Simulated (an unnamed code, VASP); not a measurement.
TaNb2N3: VASP beside the unnamed code

```xyz
6
Lattice="5.4421 0.0000 0.0000 -2.7210 4.7130 0.0000 0.0000 0.0000 2.8606" Properties=species:S:1:pos:R:3 pbc="T T T"
Ta    0.0000    0.0000    0.0000
Nb    0.0000    3.1420    0.0000
Nb    2.7210    1.5710    0.0000
N     2.7210    0.0000    1.4303
N     1.3605    2.3565    1.4303
N    -1.3605    2.3565    1.4303
```

Change from the starting cell: species swapped into the HfCo3B2 type (P6/mmm, No. 191).

Alike in both runs: functional PBE; k mesh 6 × 6 × 6; occupations gaussian, width 0.1 eV; no spin polarisation.

The unnamed code relaxed the structure, and its values are those at the end. VASP's run is a single point on that final structure, the one shown.

```csv
,VASP,unnamed code
version,VASP 6.6.1,unnamed code
potentials or method,"VASP PAW PBE potentials, release 64 (Ta_pv, Nb_sv, N)","scalar-relativistic, plane waves, PAW"
plane-wave cutoff (eV),520,420
valence electrons in the cell,52,54
```

VASP gave:

- gap on the k mesh at the Fermi level (eV): none
- pressure (GPa): -0.4

**Question.** What did the unnamed code give for the same quantities?

**Answer.** gap on the k mesh at the Fermi level (eV): none; pressure (GPa): 0.0.

A gap of «none» marks a metal or a gap that the smearing closes. With one functional, cell and mesh, what is left measures potentials, basis and numerics. VASP's potentials hold 52 valence electrons a cell and the unnamed code's 54, so a difference there can come from the potentials and not from the codes.

The k mesh is coarse, so the values compare programs but aren't converged. Spin-orbit coupling is off throughout.

Cost of the runs:

- unnamed code: 85 s of wall time on 1 thread of an AMD EPYC (Zen 3), started by `dft run input.yaml --threads 1 --pin off --max-ram 2560MiB --backend cpu --events-out ev --progress --plain --runs-dir out`.

Each time is that of a single run on a host shared with other jobs, which can slow it. The unnamed code's time covers its whole relaxation, of 9 steps. The unnamed code was a development build. These times show the scale of the cost.
